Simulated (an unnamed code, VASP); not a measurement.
**Mg2CdSe3 in VASP and in the unnamed code**

```
Mg Cd Se
1.0
     0.00885   -3.95934   -0.03660
     7.92328   -0.01770   -0.11255
    -2.10479    2.06184    8.46731
Mg Cd Se
4 2 6
Direct
  0.65297 0.34560 0.34621
  0.71417 0.83337 0.34640
  0.30873 0.16917 0.65514
  0.32967 0.65934 0.67330
  0.97019 0.00723 0.01047
  0.00528 0.50335 0.98841
  0.80416 0.39049 0.64396
  0.84405 0.93081 0.66596
  0.52852 0.26088 0.01223
  0.48506 0.73507 0.99051
  0.20002 0.07831 0.34617
  0.15719 0.58638 0.32124
```

Change from the starting cell: cell x2, atoms moved at random (sigma 0.1 Å) and cell strained at random (1.5 %), then relaxed without symmetry.

Alike in both runs: task relaxation of cell and atoms; functional PBE; k mesh 4 × 2 × 4; occupations gaussian, width 0.1 eV; no spin polarisation.

|  | VASP | unnamed code |
| --- | --- | --- |
| version | VASP 6.6.1 | unnamed code |
| potentials or method | VASP PAW PBE potentials, release 64 (Mg, Cd, Se) | scalar-relativistic, plane waves, PAW |
| plane-wave cutoff (eV) | 600 | 420 |
| valence electrons in the cell | 68 | 176 |

VASP gave:

- gap on the k mesh at the Fermi level, each at its own relaxed structure (eV): 0.68
- relaxed volume (Å³/atom): 22.02
- relaxed length of the cell vector where the two differ most in proportion (Å): 8.836

Estimate the unnamed code's values.

gap on the k mesh at the Fermi level, each at its own relaxed structure (eV): 0.72; relaxed volume (Å³/atom): 21.99; relaxed length of the cell vector where the two differ most in proportion (Å): 8.829.

VASP's potentials hold 68 valence electrons a cell and the unnamed code's 176, so a difference there can come from the potentials and not from the codes.

Cost of the runs:

- unnamed code: 108 s of wall time on 4 threads of an Arm Neoverse V2, started by `dft run input.yaml --threads 4 --pin off --max-ram 8192MiB --backend cpu --events-out ev --progress --plain --runs-dir out`.

Each run was timed once on a host shared with other jobs, which can slow it. The unnamed code's time covers its whole relaxation, of 9 steps. The unnamed code was a development build. These times show the scale of the cost.
